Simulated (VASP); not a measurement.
# Si7GeO15 (a cell with a defect) (vacancy hop of O beside Ge) in VASP: notebook, part 2 of 2

VASP 6.6.1. The steps go on from the part before.

### 4 Single point, PBE

INCAR reads:

```
SYSTEM = Si7GeO15
  PREC = Accurate
  ENCUT = 520
  EDIFF = 1E-6
  ISMEAR = -1
  SIGMA = 0.01
  LREAL = .False.
  LASPH = .True.
  NELM = 120
  ALGO = Normal
  ISIF = 2
  LWAVE = .False.
  LCHARG = .False.
  GGA = PE
  NBANDS = 83
  GGA_COMPAT = .False.
```

KPOINTS reads:

```
regular mesh
0
Gamma
  1 1 1
  0 0 0
```

POSCAR reads:

```
Si7GeO15
1.0
    0.0000000000      5.0813926900      7.0944098900
    5.0813926900      0.0000000000      7.0944098900
    5.0813926900      5.0813926900      0.0000000000
Si Ge O
7 1 15
Direct
    0.2412961463      0.2660318846      0.4853743209
    0.7472020381      0.7549123259      0.9972464902
    0.1235473284      0.6505300206      0.1059509748
    0.5958373318      0.1537116909      0.6437324838
    0.3607464395      0.8884169353      0.3741013134
    0.8489211979      0.4050025446      0.8604603693
   -0.0175207403      0.0330002518      0.2454153492
    0.4175697724      0.5531820035      0.8074872897
    0.0236633197      0.3257419217      0.6502932526
    0.5775396337      0.7625550532      0.2105441151
    1.0983517266      0.8008730446      0.2098565552
    0.3849488591      0.2773322993      0.5601949810
    0.9111775464      0.7703779579      1.0306133369
    0.1600183415      1.0367081138      0.2632008685
    0.6135875607      0.5604100134      0.8194317796
   -0.1182905939      0.2033226133      0.0439690401
    0.3298626812      0.7265661291      0.5714526233
    0.3726582790      0.0343838915      0.4456209318
    0.8849430090      0.5324264630      0.9319472735
    0.5685729951      0.2998998019      0.7555854415
    0.8002968629      0.0800854517      0.4538475004
    0.1867887009      0.4299946634      0.2629212781
    0.6291545080      0.9451712179      0.8135165169
```

Potentials or basis: VASP PAW PBE potentials, release 64 (Si, Ge_d, O).

Started as:

```bash
$ cat potpaw_PBE.64/Si/POTCAR potpaw_PBE.64/Ge_d/POTCAR potpaw_PBE.64/O/POTCAR > POTCAR
$ mpirun -np 1 vasp_gam > vasp.out
```

OUTCAR:

```text
SYSTEM = Si7GeO15
   PREC = Accurate
   ENCUT = 520
   EDIFF = 1E-6
   ISMEAR = -1
   LREAL = .False.
   LASPH = .True.
   NELM = 120
   ISIF = 2
   GGA = PE

 ion  position               nearest neighbor table
   1  0.241  0.266  0.485-  18 1.62   9 1.62  12 1.62  22 1.63   5 3.09   4 3.13
   2  0.747  0.755  0.997-  23 1.62  10 1.62  19 1.62  13 1.64   6 3.04   4 3.12   3 3.13
   3  0.124  0.651  0.106-  22 1.61  11 1.62  13 1.62   8 2.45   2 3.13
   4  0.596  0.154  0.644-  20 1.62  23 1.63  21 1.63  12 1.63   2 3.12   1 3.13
   5  0.361  0.888  0.374-  17 1.62  10 1.63  18 1.63  14 1.64   7 3.06   1 3.09
   6  0.849  0.405  0.860-  15 1.62  16 1.63   9 1.63  19 1.63   2 3.04   7 3.13
   7  0.982  0.033  0.245-  21 1.62  16 1.62  14 1.63  11 1.64   5 3.06   6 3.13
   8  0.418  0.553  0.807-  17 1.78  20 1.78  15 1.79   3 2.45
   9  0.024  0.326  0.650-   1 1.62   6 1.63
  10  0.578  0.763  0.211-   2 1.62   5 1.63
  11  0.098  0.801  0.210-   3 1.62   7 1.64
  12  0.385  0.277  0.560-   1 1.62   4 1.63
  13  0.911  0.770  0.031-   3 1.62   2 1.64
  14  0.160  0.037  0.263-   7 1.63   5 1.64
  15  0.614  0.560  0.819-   6 1.62   8 1.79
  16  0.882  0.203  0.044-   7 1.62   6 1.63
  17  0.330  0.727  0.571-   5 1.62   8 1.78
  18  0.373  0.034  0.446-   1 1.62   5 1.63
  19  0.885  0.532  0.932-   2 1.62   6 1.63
  20  0.569  0.300  0.756-   4 1.62   8 1.78
  21  0.800  0.080  0.454-   7 1.62   4 1.63
  22  0.187  0.430  0.263-   3 1.61   1 1.63
  23  0.629  0.945  0.814-   2 1.62   4 1.63

  LATTYP: Found a body centered tetragonal cell.
 ALAT       =     7.1861744579
 C/A-ratio  =     1.9744608015

  Lattice vectors:

 A1 = (  -5.0813926900,   0.0000000000,   7.0944098900)
 A2 = (   5.0813926900,   0.0000000000,   7.0944098900)
 A3 = (   0.0000000000,   5.0813926900,  -7.0944098900)

Analysis of symmetry for initial positions (statically):
=====================================================================
 Subroutine PRICEL returns:
 Original cell was already a primitive cell.

 Routine SETGRP: Setting up the symmetry group for a
 body centered tetragonal supercell.

[... 162 lines left out ...]
   LHFCALC =     F    Hartree Fock is set to
   AEXX    =    0.0000 exact exchange contribution
   IVDW    =     0    specifies the selected vdW correction
   LEPSILON=     F    determine dielectric tensor
   LRPA    =     F    only Hartree local field effects (RPA)
 non-spin polarized calculation
  energy-cutoff  :      520.00
  volume of cell :      366.36
 maximum number of plane-waves:      4932
 NGX is ok and might be reduce to    70
   NGX = 33   NGY = 33   NGZ = 27

 number of electron     131.9999992 magnetization

 Free energy of the ion-electron system (eV)
  ---------------------------------------------------
  ext. energy  EPLUGINS =         0.00000000
  ---------------------------------------------------
  free energy    TOTEN  =      -176.74158653 eV

  energy without entropy =     -176.74158653  energy(sigma->0) =     -176.74158653

 E-fermi :  -0.0723     XC(G=0):  -8.0500

 val. band max:       -0.3409157022   @ k =   0.0000   0.0000   0.0000
 cond. band min:       5.3967197676   @ k =   0.0000   0.0000   0.0000
 fundamental gap:      5.7376354698
 Fermi energy:        -0.0722875612

 k-point     1 :       0.0000    0.0000    0.0000
  band No.  band energies     occupation
      1     -23.2637      2.00000
      2     -23.2600      2.00000
      3     -23.0232      2.00000
      4     -23.0099      2.00000
      5     -23.0038      2.00000
      6     -19.6117      2.00000
[... 70 lines left out ...]
     77       8.9468      0.00000
     78       9.0718      0.00000
 [bands above 78 left out]

------------------------ aborting loop because EDIFF is reached ----------------------------------------

  FORCE on cell =-STRESS in cart. coord.  units (eV):
  Direction    XX          YY          ZZ          XY          YZ          ZX
  --------------------------------------------------------------------------------------
  -------------------------------------------------------------------------------------
  Total       -1.5078950      0.8897195      0.6922933      0.7420968     -1.7122839      2.5722510
  in kB       -6.5943180      3.8909164      3.0275332      3.2453335     -7.4881503     11.2489538
  external PRESSURE =       0.1080439 kB  Pullay stress =       0.0000000 kB

 VOLUME and BASIS-vectors are now :
 -----------------------------------------------------------------------------
  energy-cutoff  :      520.00
  volume of cell :      366.36
      direct lattice vectors                 reciprocal lattice vectors
     0.000000000  5.081392690  7.094409890    -0.098398221  0.098398221  0.070478025
     5.081392690  0.000000000  7.094409890     0.098398221 -0.098398221  0.070478025
     5.081392690  5.081392690  0.000000000     0.098398221  0.098398221 -0.070478025

 POSITION                                       TOTAL-FORCE (eV/Angst)
 -----------------------------------------------------------------------------------
      3.81819      3.69250      3.59919        -0.004930     -0.023259      0.009366
      8.90341      8.86423     10.65661         0.005193      0.014051      0.009114
      3.84398      1.16617      5.49162        -0.048614      0.003441      0.037257
      4.05213      6.29874      5.31761        -0.026021     -0.007333     -0.005999
      6.41535      3.73405      8.86208        -0.016809     -0.001146      0.024842
      6.43031      8.68604      8.89585        -0.031747      0.013917      0.002484
[... 15 lines left out ...]
      3.52098      2.28515      4.37571         0.007322      0.023753     -0.009700
      8.93658      7.33078     11.16891         0.003731      0.000629      0.009560
 -----------------------------------------------------------------------------------
    total drift:                                0.000727      0.001104     -0.000674

  FREE ENERGIE OF THE ION-ELECTRON SYSTEM (eV)
  ---------------------------------------------------
  free  energy   TOTEN  =      -176.7415865290 eV

  energy  without entropy=     -176.7415865290  energy(sigma->0) =     -176.74158653
```

Run time: 43 s. Hardware: 1 thread of Intel Xeon 6975P-C (Granite Rapids), shared host; peak memory 0.51 GiB.

What came out:

| Item | Value |
| --- | --- |
| Free energy | -176.7416 eV |
| Pressure | 0.0 GPa |
| Largest force | 0.091 eV/Å |
| Band gap on the k mesh | 5.74 eV |

Forces in eV/Å, atoms in the order of the input:
```
Si  -0.005 -0.023  0.009
Si   0.005  0.014  0.009
Si  -0.049  0.003  0.037
Si  -0.026 -0.007 -0.006
Si  -0.017 -0.001  0.025
Si  -0.032  0.014  0.002
Si  -0.005  0.000 -0.021
Ge  -0.020 -0.007  0.011
O    0.011  0.009  0.002
O    0.009 -0.008  0.005
O    0.023 -0.009  0.014
O   -0.006  0.009 -0.001
O   -0.003 -0.016 -0.020
O   -0.001  0.010  0.001
O    0.004 -0.057 -0.061
O    0.004 -0.002  0.011
O    0.017  0.078 -0.040
O   -0.004 -0.004 -0.010
O   -0.003 -0.004 -0.006
O    0.079 -0.018  0.041
O    0.009 -0.004 -0.004
O    0.007  0.024 -0.010
O    0.004  0.001  0.010
```

Caveat: the k points lie up to 0.98 Å⁻¹ apart.

### 5 Single point, PBE

INCAR reads:

```
SYSTEM = Si7GeO15
PREC = Accurate
ENCUT = 520
EDIFF = 1E-6
ISMEAR = -1
SIGMA = 0.01
LREAL = .False.
LASPH = .True.
NELM = 120
ALGO = Normal
ISIF = 2
LWAVE = .False.
LCHARG = .False.
GGA = PE
NBANDS = 83
NELECT = 130.0
GGA_COMPAT = .False.
```

KPOINTS reads:

```
Automatic mesh
0
Gamma
  1 1 1
  0 0 0
```

POSCAR reads:

```
Si7GeO15
1.0
    0.0000000000      5.0813926900      7.0944098900
    5.0813926900      0.0000000000      7.0944098900
    5.0813926900      5.0813926900      0.0000000000
Si Ge O
7 1 15
Direct
    0.2410699525      0.2476075811      0.4404613455
    0.7657369212      0.7360080955      0.9579939192
    0.0372112399      0.7030422646      0.1531040150
    0.6782899248      0.0322850920      0.5192646870
    0.4058174817      0.8354677473      0.3568068358
    0.9459985643      0.3217301191      0.8858121108
    0.0051263121      0.0014374300      0.3071542913
    0.4770643122      0.5977095558      0.8292286310
    0.0935563361      0.2444213306      0.6695732667
    0.5793788817      0.7463114519      0.1524879507
    0.9077481312      0.8758689669      0.3145230711
    0.4623256247      0.1880113737      0.4451038179
    0.8778170240      0.8014866668      1.0112186848
    0.2177405846      0.8212787803      0.3935415029
    0.7002003372      0.4020069235      0.9228919419
    0.0400572531      0.1220039294      0.0752034506
    0.5166484433      0.6859436599      0.5659273963
    0.3053625234      0.0761288139      0.3337846144
    0.9378053217      0.5032089146      0.9093259571
    0.2415543304      0.7040342677      1.0002613956
    0.7958448803      0.1349100884      0.4768497999
    0.1123635308      0.4774149185      0.2950592093
    0.6695341652      0.8880144727      0.7449172264
```

Potentials or basis: VASP PAW PBE potentials, release 64 (Si, Ge_d, O).

Started as:

```bash
$ cat potpaw_PBE.64/Si/POTCAR potpaw_PBE.64/Ge_d/POTCAR potpaw_PBE.64/O/POTCAR > POTCAR
$ mpirun -np 1 vasp_gam > vasp.out
```

OUTCAR:

```text
SYSTEM = Si7GeO15
   PREC = Accurate
   ENCUT = 520
   EDIFF = 1E-6
   ISMEAR = -1
   LREAL = .False.
   LASPH = .True.
   NELM = 120
   ISIF = 2
   GGA = PE
   NELECT = 130.0

 ion  position               nearest neighbor table
   1  0.241  0.248  0.440-  18 1.62   9 1.62  22 1.62  12 1.65   5 3.10   4 3.14
   2  0.766  0.736  0.958-  19 1.62  10 1.63  13 1.63  23 1.65   3 3.03   6 3.03   5 3.14   4 3.14

   3  0.037  0.703  0.153-  22 1.59  13 1.61  20 1.67  11 1.73   2 3.03   7 3.04
   4  0.678  0.032  0.519-  12 1.59  23 1.60  21 1.64  11 1.91   7 2.50   1 3.14   2 3.14
   5  0.406  0.835  0.357-  18 1.61  10 1.61  14 1.63  17 1.68   7 2.89   1 3.10   2 3.14
[... 317 lines left out ...]
  in kB      -86.7207004    -64.1757364    -52.7262530      0.3638712      3.8056699     22.3065918
  external PRESSURE =     -67.8742299 kB  Pullay stress =       0.0000000 kB

 VOLUME and BASIS-vectors are now :
 -----------------------------------------------------------------------------
  energy-cutoff  :      520.00
  volume of cell :      366.36
      direct lattice vectors                 reciprocal lattice vectors
     0.000000000  5.081392690  7.094409890    -0.098398221  0.098398221  0.070478025
     5.081392690  0.000000000  7.094409890     0.098398221 -0.098398221  0.070478025
     5.081392690  5.081392690  0.000000000     0.098398221  0.098398221 -0.070478025

 POSITION                                       TOTAL-FORCE (eV/Angst)
 -----------------------------------------------------------------------------------
      3.49635      3.46313      3.46688         0.003874     -0.030208      0.016141
      8.60789      8.75895     10.65399         0.007450     -0.032809      0.004116
      4.35042      0.96707      5.25166         0.022244      0.004604      0.019872
      2.80264      6.08525      5.04111         0.001865     -0.026171     -0.043874
      6.05842      3.87519      8.80619        -0.038130      0.023915      0.001012
      6.13600      9.30815      8.99379        -0.038738      0.030138     -0.021064
[... 15 lines left out ...]
      3.92524      2.07027      4.18413        -0.001143      0.023068     -0.001497
      8.29757      7.18738     11.04989         0.001460      0.032221     -0.006422
 -----------------------------------------------------------------------------------
    total drift:                               -0.000938     -0.001380     -0.000116

  FREE ENERGIE OF THE ION-ELECTRON SYSTEM (eV)
  ---------------------------------------------------
  free  energy   TOTEN  =      -178.0084063518 eV

  energy  without entropy=     -178.0084063518  energy(sigma->0) =     -178.00840635
```

OSZICAR:

```text
N       E                     dE             d eps       ncg     rms          rms(c)
DAV:   1     0.144333121121E+04    0.14433E+04   -0.73457E+04   244   0.207E+03
DAV:   2     0.607825128635E+02   -0.13825E+04   -0.12790E+04   214   0.755E+02
DAV:   3    -0.181704722912E+03   -0.24249E+03   -0.23966E+03   177   0.198E+02
DAV:   4    -0.200256086293E+03   -0.18551E+02   -0.18419E+02   204   0.603E+01
DAV:   5    -0.200897527604E+03   -0.64144E+00   -0.63925E+00   204   0.115E+01    0.379E+01
DAV:   6    -0.177967182405E+03    0.22930E+02   -0.90977E+01   244   0.732E+01    0.162E+01
DAV:   7    -0.178097645551E+03   -0.13046E+00   -0.62362E+00   228   0.927E+00    0.714E+00
DAV:   8    -0.178013345297E+03    0.84300E-01   -0.66899E-01   212   0.436E+00    0.221E+00
DAV:   9    -0.178003925783E+03    0.94195E-02   -0.17120E-01   260   0.253E+00    0.561E-01
DAV:  10    -0.178007621802E+03   -0.36960E-02   -0.21523E-02   228   0.850E-01    0.320E-01
DAV:  11    -0.178008274384E+03   -0.65258E-03   -0.18073E-03   220   0.229E-01    0.151E-01
DAV:  12    -0.178008468264E+03   -0.19388E-03   -0.11402E-03   196   0.170E-01    0.461E-02
DAV:  13    -0.178008428538E+03    0.39726E-04   -0.23323E-04   236   0.932E-02    0.249E-02
DAV:  14    -0.178008417769E+03    0.10769E-04   -0.65080E-05   220   0.369E-02    0.185E-02
DAV:  15    -0.178008407838E+03    0.99312E-05   -0.93956E-06   212   0.231E-02    0.488E-03
DAV:  16    -0.178008406778E+03    0.10597E-05   -0.54567E-06   204   0.127E-02    0.380E-03
DAV:  17    -0.178008406352E+03    0.42646E-06   -0.64524E-07   124   0.539E-03
   1 F= -.17800841E+03 E0= -.17800841E+03  d E =-.302406E-14
```

Run time: 45 s. Hardware: 1 thread of Intel Xeon 6975P-C (Granite Rapids), shared host; peak memory 0.54 GiB.

Results:

- Free energy: -178.0084 eV
- Largest force: 0.090 eV/Å

Forces in eV/Å, atoms in the order of the input:
```
Si   0.004 -0.030  0.016
Si   0.007 -0.033  0.004
Si   0.022  0.005  0.020
Si   0.002 -0.026 -0.044
Si  -0.038  0.024  0.001
Si  -0.039  0.030 -0.021
Si  -0.031  0.005  0.028
Ge   0.007  0.015  0.003
O    0.002 -0.005  0.013
O    0.002  0.004  0.014
O   -0.001 -0.003 -0.002
O    0.003 -0.022 -0.029
O   -0.003 -0.015 -0.012
O   -0.003  0.012 -0.007
O    0.023 -0.079  0.005
O    0.010 -0.015 -0.005
O    0.057  0.042 -0.051
O    0.002  0.012 -0.006
O    0.004 -0.005 -0.001
O   -0.078  0.019  0.041
O    0.049  0.009  0.040
O   -0.001  0.023 -0.001
O    0.001  0.032 -0.006
```

Caveat: the k points lie up to 0.98 Å⁻¹ apart; the cell carries a net charge on a neutralising background, which shifts energy and pressure; the cell is charged against a uniform background, so pressure and absolute levels hang on convention.

### 6 Single point, PBE

INCAR reads:

```
ALGO = Normal
EDIFF = 1E-6
ENCUT = 520
GGA = PE
GGA_COMPAT = False
ISIF = 2
ISMEAR = -1
LASPH = True
LCHARG = False
LREAL = False
LWAVE = False
NBANDS = 83
NELECT = 130.0
NELM = 120
PREC = Accurate
SIGMA = 0.01
```

KPOINTS reads:

```
k-points
0
Gamma
  1 1 1
```

POSCAR reads:

```
Si7GeO15
1.0
    0.0000000000      5.0813926900      7.0944098900
    5.0813926900      0.0000000000      7.0944098900
    5.0813926900      5.0813926900      0.0000000000
Si Ge O
7 1 15
Direct
    0.2617804985      0.2389293933      0.4528305741
    0.7270917082      0.7519850037      0.9515162573
   -0.0311606622      0.7049127265      0.2150342156
    0.5727415081      0.1681688713      0.6168811673
    0.4062892603      0.8383947229      0.3570516360
    0.9477140462      0.3108791921      0.8823062739
   -0.0110471272      0.0128452237      0.3209893553
    0.6116878309      0.4240794167      0.6926468562
    0.1311638704      0.2125310418      0.6855448564
    0.5397936287      0.7586867768      0.1389095579
    0.9440068248      0.8680652847      0.2884863087
    0.4415441666      0.2481912198      0.4517291002
    0.8532652830      0.7830627668      1.0411680817
    0.1917736411      0.8594292238      0.4250749388
    0.7494070879      0.3251397134      0.8757988422
    0.0201050417      0.1533582984      0.0998558782
    0.5565816908      0.6589188965      0.5341575906
    0.3622272281      0.0548551167      0.3413974032
    0.8834279527      0.5358285082      0.8707413947
    0.4538887083      0.3477993684      0.7541476662
    0.7844680211      0.1640949613      0.4873546153
    0.1010848116      0.4657127043      0.3108427088
    0.6360882125      0.9430276202      0.7568912584
```

Potentials or basis: VASP PAW PBE potentials, release 64 (Si, Ge_d, O).

Started as:

```bash
$ cat potpaw_PBE.64/Si/POTCAR potpaw_PBE.64/Ge_d/POTCAR potpaw_PBE.64/O/POTCAR > POTCAR
$ mpirun -np 1 vasp_gam > vasp.out
```

It took 50 s on 1 thread of Intel Xeon 6975P-C (Granite Rapids), shared host; peak memory 0.55 GiB.

The run converged. Its results:

```
Free energy   : -178.0078 eV
Largest force : 0.086 eV/Å
```

Forces in eV/Å, atoms in the order of the input:
```
Si  -0.028 -0.051  0.008
Si  -0.024 -0.016  0.030
Si   0.012 -0.005  0.002
Si  -0.010 -0.010 -0.022
Si   0.003  0.016  0.009
Si  -0.008  0.037  0.005
Si  -0.015 -0.003 -0.025
Ge   0.035  0.027  0.020
O    0.004 -0.010  0.007
O    0.003  0.009  0.007
O    0.025  0.011  0.037
O    0.003  0.002 -0.001
O   -0.023 -0.039 -0.036
O    0.000  0.009  0.000
O   -0.021 -0.083 -0.006
O    0.004 -0.017 -0.007
O   -0.018  0.044 -0.058
O   -0.001  0.007 -0.015
O    0.002  0.001 -0.012
O    0.039  0.013  0.043
O    0.010  0.003  0.012
O   -0.005  0.050 -0.012
O    0.013  0.007  0.012
```

Levels at points of the mesh, in eV from the Fermi level:
```tsv
k point	band 62	band 63	band 64	band 65	band 66	band 67	band 68	band 69
(0.00, 0.00, 0.00)	-0.76	-0.64	-0.47	-0.34	3.29	4.69	5.59	5.77
```

Caveat: the k points lie up to 0.98 Å⁻¹ apart; the cell carries a net charge on a neutralising background, which shifts energy and pressure; the cell is charged against a uniform background, so pressure and absolute levels hang on convention.
